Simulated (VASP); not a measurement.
Al2InSb3:

```
In Sb Al
1.0
     3.07862   -3.07862    0.00000
     0.00000    3.07862   -3.07862
     6.36890    6.36890    6.36890
In Sb Al
1 3 2
Direct
  0.98476 0.04154 0.00981
  0.00420 0.03257 0.27409
  0.31289 0.64599 0.61149
  0.65925 0.36200 0.91664
  0.34181 0.68720 0.35417
  0.65484 0.34086 0.67436
```

Base run:

- Program: VASP 6.6.1
- Functional: PBEsol
- Dispersion: D4
- Potentials or basis: VASP PAW PBE potentials, release 64 (In_d, Sb, Al)
- Cutoff: 400 eV
- k mesh: 4 × 4 × 2
- Occupations: fermi-dirac, width 0.05 eV
- Spin: no spin polarisation

Its results: band gap on the k mesh 0.63 eV (least direct gap 0.67 eV); pressure 1.0 GPa; largest force 1.644 eV/Å.

The run is repeated on the same cell with these changes: dispersion from D4 to none. What comes out?

Band gap on the k mesh 0.63 eV (least direct gap 0.67 eV); pressure 2.1 GPa; largest force 1.644 eV/Å.

Dispersion adds attraction, which lowers the pressure at fixed volume and, as a term added to the energy, leaves the levels alone.

Caveats: semilocal functionals underestimate gaps, and a narrow one can read as zero; the PAW data sets were made with another functional, which shifts forces and pressure a little; spin-orbit coupling is left out, which moves the levels of the heavy elements.

A k mesh can miss the band edges.

Wall time of the runs with 6 atoms in the input: PBEsol+D4 single point, 58 s on one MPI rank of Intel Xeon 8481C; PBEsol single point, 66 s on one MPI rank of AMD EPYC (Zen 4). Launch command: `mpirun -np 1 vasp_std > vasp.out`. This isn't a like-for-like benchmark. The hosts were shared with other jobs.
